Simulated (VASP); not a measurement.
# Rh: relaxation of cell and atoms with PBE

Crystal: Rh.

```
Rh
1.0
     0.00000    1.91521    1.91521
     1.91521    0.00000    1.91521
     1.91521    1.91521    0.00000
Rh
1
Cartesian
  0.0000 0.0000 0.0000
```

```json
{"Program": "VASP 6.6.1", "Task": "relaxation of cell and atoms", "Functional": "PBE", "Potentials or basis": "VASP PAW PBE potentials, release 64 (Rh_pv)", "Cutoff": "500 eV", "k mesh": "17 × 17 × 17", "Occupations": "fermi-dirac, width 0.05 eV", "Spin": "no spin polarisation", "Dipole correction": "no", "Further INCAR settings": "ALGO = Normal; EDIFF = 1e-07; IBRION = 2; EDIFFG = -0.005; NSW = 60; ISIF = 3"}
```

```
Pressure after relaxing : 0.0 GPa
Band gap on the k mesh  : zero (an odd number of electrons rules out a gap without spin polarisation)
```

Final structure:
```yaml
crystal:
  lattice:
    - [0.00000, 1.91521, 1.91521]
    - [1.91521, 0.00000, 1.91521]
    - [1.91521, 1.91521, 0.00000]
  atoms:
    - { symbol: Rh, position: [0.00000, 0.00000, 0.00000] }
```

Levels at points of the mesh, in eV from the Fermi level:
```csv
k point,band 5,band 6,band 7,band 8,band 9,band 10
"(0.00, 0.00, 0.00)",-2.97,-2.97,-2.97,-0.96,-0.96,16.01
```

Run time: 18 s on 1 thread of Intel Xeon 8481C, on a shared host, peak memory 0.14 GiB.
